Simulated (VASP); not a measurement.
# Sn3Se (Pm-3m) in VASP: single point with PBE

Aim: the single point of Sn3Se with PBE.

All numbers are computed with VASP 6.6.1; they aren't measurements. Logs are shortened: lines on timing, memory, paths and dates and some standing lists are left out, and cuts for length are marked.

## 1. The cell of the first run

Symmetry: Pm-3m, No. 221, cubic system. The conventional cell has a = 4.742 Å, b = 4.742 Å, c = 4.742 Å, α = 90.00°, β = 90.00°, γ = 90.00°. Within 4.4 Å of Sn (site symmetry 4/mmm) lie 8 Sn at 3.35 Å and 4 Se at 3.35 Å. Within 4.4 Å of Se (site symmetry m-3m) lie 12 Sn at 3.35 Å.

## 2. Single point, PBE

INCAR reads:

```
SYSTEM = Sn3Se
ALGO = Normal
EDIFF = 1E-6
ENCUT = 500
GGA = PE
GGA_COMPAT = .False.
ISIF = 2
ISMEAR = 0
LASPH = .True.
LCHARG = .False.
LREAL = .False.
LWAVE = .False.
NBANDS = 32
NELM = 120
PREC = Accurate
SIGMA = 0.1
```

KPOINTS reads:

```
k-points
0
Gamma
  4 4 4
  0 0 0
```

POSCAR reads:

```
Sn3Se
1.0
    4.7418790000      0.0000000000      0.0000000000
    0.0000000000      4.7418790000      0.0000000000
    0.0000000000      0.0000000000      4.7418790000
Sn Se
3 1
Direct
    0.0000000000      0.5000000000      0.5000000000
    0.5000000000      0.0000000000      0.5000000000
    0.5000000000      0.5000000000      0.0000000000
    0.0000000000      0.0000000000      0.0000000000
```

Potentials or basis: VASP PAW PBE potentials, release 64 (Sn_d, Se).

The run is started by

```
cat potpaw_PBE.64/Sn_d/POTCAR potpaw_PBE.64/Se/POTCAR > POTCAR
mpirun -np 1 vasp_std > vasp.out
```

OUTCAR:

```text
SYSTEM = Sn3Se
   EDIFF = 1E-6
   ENCUT = 500
   GGA = PE
   ISIF = 2
   ISMEAR = 0
   LASPH = .True.
   LREAL = .False.
   NELM = 120
   PREC = Accurate

 ion  position               nearest neighbor table
   1  0.000  0.500  0.500-   2 3.35   3 3.35   3 3.35   2 3.35   2 3.35   3 3.35   3 3.35   2 3.35

   2  0.500  0.000  0.500-   1 3.35   3 3.35   3 3.35   1 3.35   3 3.35   3 3.35   1 3.35   1 3.35

   3  0.500  0.500  0.000-   1 3.35   2 3.35   1 3.35   2 3.35   2 3.35   2 3.35   1 3.35   1 3.35

   4  0.000  0.000  0.000-

  LATTYP: Found a simple cubic cell.
 ALAT       =     4.7418790000

  Lattice vectors:

 A1 = (   4.7418790000,   0.0000000000,   0.0000000000)
 A2 = (   0.0000000000,   4.7418790000,   0.0000000000)
 A3 = (   0.0000000000,   0.0000000000,   4.7418790000)

Analysis of symmetry for initial positions (statically):
=====================================================================
 Subroutine PRICEL returns:
 Original cell was already a primitive cell.

 Routine SETGRP: Setting up the symmetry group for a
 simple cubic supercell.

 Subroutine GETGRP returns: Found 48 space group operations
 (whereof 48 operations were pure point group operations)
 out of a pool of 48 trial point group operations.

The static configuration has the point symmetry O_h .

Analysis of symmetry for dynamics (positions and initial velocities):
=====================================================================
 Subroutine PRICEL returns:
 Original cell was already a primitive cell.

 Routine SETGRP: Setting up the symmetry group for a
 simple cubic supercell.

 Subroutine GETGRP returns: Found 48 space group operations
 (whereof 48 operations were pure point group operations)
 out of a pool of 48 trial point group operations.

The dynamic configuration has the point symmetry O_h .

 Subroutine INISYM returns: Found 48 space group operations
 (whereof 48 operations are pure point group operations),
 and found     1 'primitive' translations

----------------------------------------------------------------------------------------

                                     Primitive cell

  volume of cell :     106.6231

  direct lattice vectors                    reciprocal lattice vectors
     4.741879000  0.000000000  0.000000000     0.210886866  0.000000000  0.000000000
     0.000000000  4.741879000  0.000000000     0.000000000  0.210886866  0.000000000
     0.000000000  0.000000000  4.741879000     0.000000000  0.000000000  0.210886866

  length of vectors
     4.741879000  4.741879000  4.741879000     0.210886866  0.210886866  0.210886866

  position of ions in fractional coordinates (direct lattice)
     0.000000000  0.500000000  0.500000000
     0.500000000  0.000000000  0.500000000
     0.500000000  0.500000000  0.000000000
     0.000000000  0.000000000  0.000000000

  ion indices of the primitive-cell ions
   primitive index   ion index
                 1           1
                 2           2
                 3           3
                 4           4

----------------------------------------------------------------------------------------

 KPOINTS: k-points

Automatic generation of k-mesh.
 Grid dimensions read from file:
 generate k-points for:    4    4    4

 Generating k-lattice:

  Cartesian coordinates                     Fractional coordinates (reciprocal lattice)
     0.052721716  0.000000000  0.000000000     0.250000000  0.000000000  0.000000000
     0.000000000  0.052721716  0.000000000     0.000000000  0.250000000  0.000000000
     0.000000000  0.000000000  0.052721716     0.000000000  0.000000000  0.250000000

  Length of vectors
     0.052721716  0.052721716  0.052721716

  Shift w.r.t. Gamma in fractional coordinates (k-lattice)
     0.000000000  0.000000000  0.000000000

 Subroutine IBZKPT returns following result:
 ===========================================

 Found     10 irreducible k-points:

 Following reciprocal coordinates:
            Coordinates               Weight
  0.000000  0.000000  0.000000      1.000000
  0.250000  0.000000  0.000000      6.000000
  0.500000  0.000000  0.000000      3.000000
  0.250000  0.250000  0.000000     12.000000
  0.500000  0.250000  0.000000     12.000000
  0.500000  0.500000  0.000000      3.000000
  0.250000  0.250000  0.250000      8.000000
  0.500000  0.250000  0.250000     12.000000
  0.500000  0.500000  0.250000      6.000000
  0.500000  0.500000  0.500000      1.000000
   k-points           NKPTS =     10   k-points in BZ     NKDIM =     10   number of bands    NBANDS=     32
   number of dos      NEDOS =    301   number of ions     NIONS =      4
   total plane-waves  NPLWV =  46656
   dimension x,y,z NGX =    36 NGY =   36 NGZ =   36
   dimension x,y,z NGXF=    72 NGYF=   72 NGZF=   72
   ions per type =               3   1
   NGX,Y,Z   is equivalent  to a cutoff of  12.62, 12.62, 12.62 a.u.
   NGXF,Y,Z  is equivalent  to a cutoff of  25.24, 25.24, 25.24 a.u.
 SYSTEM =  Sn3Se
   PREC   = accura    normal or accurate (medium, high low for compatibility)
   ISTART =      0    job   : 0-new  1-cont  2-samecut
   ICHARG =      2    charge: 1-file 2-atom 10-const
   ISPIN  =      1    spin polarized calculation?
   LNONCOLLINEAR =      F non collinear calculations
   LSORBIT =      F    spin-orbit coupling
   LASPH  =      T    aspherical Exc in radial PAW
   ENCUT  =  500.0 eV  36.75 Ry    6.06 a.u.   8.65  8.65  8.65*2*pi/ulx,y,z
   NELM   =    120;   NELMIN=  2; NELMDL= -5     # of ELM steps
   EDIFF  = 0.1E-05   stopping-criterion for ELM
   LREAL  =      F    real-space projection
   EDIFFG = 0.1E-04   stopping-criterion for IOM
   NSW    =      0    number of steps for IOM
   IBRION =     -1    ionic relax: 0-MD 1-quasi-New 2-CG
   NFREE  =      0    steps in history (QN), initial steepest desc. (CG)
   ISIF   =      2    stress and relaxation
   ISYM   =      2    0-nonsym 1-usesym 2-fastsym
   POTIM  = 0.5000    time-step for ionic-motion
   TEBEG  =    0.0;   TEEND  =   0.0 temperature during run
   PSTRESS=    0.0 pullay stress
   NELECT =      48.0000    total number of electrons
   NUPDOWN=      -1.0000    fix difference up-down
   EMIN   =  10.00;   EMAX   =-10.00  energy-range for DOS
   EFERMI =   0.00;   METHOD = LEGACY
   ISMEAR =     0;   SIGMA  =   0.10  broadening in eV -4-tet -1-fermi 0-gaus
   EFERMI_NEDOS =   21; number of points for ismear=-14 and -15
   IALGO  =     38    algorithm
   IMIX   =      4    mixing-type and parameters
     AMIX     =   0.40;   BMIX     =  1.00
     AMIX_MAG =   1.60;   BMIX_MAG =  1.00
  volume/ion in A,a.u.               =      26.66       179.88
  Fermi-wavevector in a.u.,A,eV,Ry     =   1.254695  2.371029 21.419096  1.574259
  Thomas-Fermi vector in A             =   2.388487
   LORBIT       =      0    0 simple, 1 ext, 2 COOP (PROOUT), +10 PAW based schemes
   GGA     = PE    functional components
   LHFCALC =     F    Hartree Fock is set to
   AEXX    =    0.0000 exact exchange contribution
   IVDW    =     0    specifies the selected vdW correction
   LEPSILON=     F    determine dielectric tensor
   LRPA    =     F    only Hartree local field effects (RPA)
 non-spin polarized calculation
 Gauss-broadening in eV      SIGMA  =   0.10
  energy-cutoff  :      500.00
  volume of cell :      106.62
 maximum number of plane-waves:      2730
 NGX is ok and might be reduce to    36

 number of electron      47.9999994 magnetization

 Free energy of the ion-electron system (eV)
  ---------------------------------------------------
  ext. energy  EPLUGINS =         0.00000000
  ---------------------------------------------------
  free energy    TOTEN  =       -14.89538375 eV

  energy without entropy =      -14.87884176  energy(sigma->0) =      -14.88711276

 E-fermi :   7.2219     XC(G=0): -10.1717

 val. band max:        7.2029760020   @ k =   0.0000   0.0000   0.0000
 cond. band min:       7.2264670980   @ k =   0.5000   0.2500   0.0000
 fundamental gap:      0.0234910960
 Fermi energy:         7.2218687404

 k-point     1 :       0.0000    0.0000    0.0000
  band No.  band energies     occupation
      1     -14.5806      2.00000
      2     -14.5806      2.00000
      3     -14.5806      2.00000
      4     -14.5593      2.00000
      5     -14.5593      2.00000
      6     -14.5267      2.00000
[... 24 lines left out ...]
     31      12.6868      0.00000
     32      12.9097      0.00000

 k-point     2 :       0.2500    0.0000    0.0000
  band No.  band energies     occupation
      1     -14.5747      2.00000
      2     -14.5574      2.00000
      3     -14.5513      2.00000
      4     -14.5513      2.00000
      5     -14.5421      2.00000
      6     -14.5066      2.00000
[... 24 lines left out ...]
     31      12.4045      0.00000
     32      12.6957      0.00000

 k-point     3 :       0.5000    0.0000    0.0000
  band No.  band energies     occupation
      1     -14.5677      2.00000
      2     -14.5556      2.00000
      3     -14.5153      2.00000
      4     -14.5126      2.00000
      5     -14.5126      2.00000
      6     -14.5008      2.00000
[... 24 lines left out ...]
     31      11.2398      0.00000
     32      14.0153      0.00000

 k-point     4 :       0.2500    0.2500    0.0000
  band No.  band energies     occupation
      1     -14.5576      2.00000
      2     -14.5533      2.00000
      3     -14.5485      2.00000
      4     -14.5367      2.00000
      5     -14.5177      2.00000
      6     -14.5060      2.00000
[... 164 lines left out ...]
     31      12.0161      0.00000
     32      15.0757      0.00000

 k-point     9 :       0.5000    0.5000    0.2500
  band No.  band energies     occupation
      1     -14.5537      2.00000
      2     -14.5496      2.00000
      3     -14.5496      2.00000
      4     -14.5351      2.00000
      5     -14.5008      2.00000
      6     -14.4968      2.00000
[... 24 lines left out ...]
     31      13.0002      0.00000
     32      15.0255      0.00000

 k-point    10 :       0.5000    0.5000    0.5000
  band No.  band energies     occupation
      1     -14.5673      2.00000
      2     -14.5537      2.00000
      3     -14.5537      2.00000
      4     -14.5537      2.00000
      5     -14.5117      2.00000
      6     -14.5117      2.00000
[... 24 lines left out ...]
     31      13.3514      0.00000
     32      14.1896      0.00000

------------------------ aborting loop because EDIFF is reached ----------------------------------------

  FORCE on cell =-STRESS in cart. coord.  units (eV):
  Direction    XX          YY          ZZ          XY          YZ          ZX
  --------------------------------------------------------------------------------------
  -------------------------------------------------------------------------------------
  Total        0.1203838      0.1203838      0.1203838     -0.0000000      0.0000000     -0.0000000
  in kB        1.8089523      1.8089523      1.8089523     -0.0000000      0.0000000     -0.0000000
  external PRESSURE =       1.8089523 kB  Pullay stress =       0.0000000 kB

 VOLUME and BASIS-vectors are now :
 -----------------------------------------------------------------------------
  energy-cutoff  :      500.00
  volume of cell :      106.62
      direct lattice vectors                 reciprocal lattice vectors
     4.741879000  0.000000000  0.000000000     0.210886866  0.000000000  0.000000000
     0.000000000  4.741879000  0.000000000     0.000000000  0.210886866  0.000000000
     0.000000000  0.000000000  4.741879000     0.000000000  0.000000000  0.210886866

 POSITION                                       TOTAL-FORCE (eV/Angst)
 -----------------------------------------------------------------------------------
      0.00000      2.37094      2.37094         0.000000      0.000000      0.000000
      2.37094      0.00000      2.37094         0.000000      0.000000      0.000000
      2.37094      2.37094      0.00000         0.000000      0.000000      0.000000
      0.00000      0.00000      0.00000         0.000000      0.000000      0.000000
 -----------------------------------------------------------------------------------
    total drift:                                0.000000      0.000000      0.000000

  FREE ENERGIE OF THE ION-ELECTRON SYSTEM (eV)
  ---------------------------------------------------
  free  energy   TOTEN  =       -14.8953837548 eV

  energy  without entropy=      -14.8788417567  energy(sigma->0) =      -14.88711276
```

It took 31 s on 1 thread of Intel Xeon 8481C, shared host; peak memory 0.21 GiB.

Results:

```yaml
Free_energy: -14.8954 eV
Pressure: 0.2 GPa
Band_gap_on_the_k_mesh: zero (bands 24 and 25 overlap by 2.40 eV)
```

Levels at points of the mesh, in eV from the Fermi level:
```csv
k point,band 20,band 21,band 22,band 23,band 24,band 25,band 26,band 27,band 28,band 29
"(0.00, 0.00, 0.00)",-4.28,-4.28,-4.28,-0.02,-0.02,-0.02,2.30,2.30,2.30,4.23
"(0.50, 0.00, 0.00)",-3.20,-3.20,-1.84,-1.76,-1.76,-0.12,1.89,2.18,2.21,2.21
"(0.50, 0.50, 0.00)",-2.52,-2.33,-1.99,-1.99,-0.63,0.10,0.10,0.10,3.18,3.18
"(0.50, 0.50, 0.50)",-5.20,-5.20,-5.20,-4.70,2.01,2.01,2.01,5.88,5.88,6.13
```

Caveat: spin-orbit coupling is left out, which moves the levels of the heavy elements.

The gap in the log of VASP goes by the Fermi energy; the results here count the filled bands.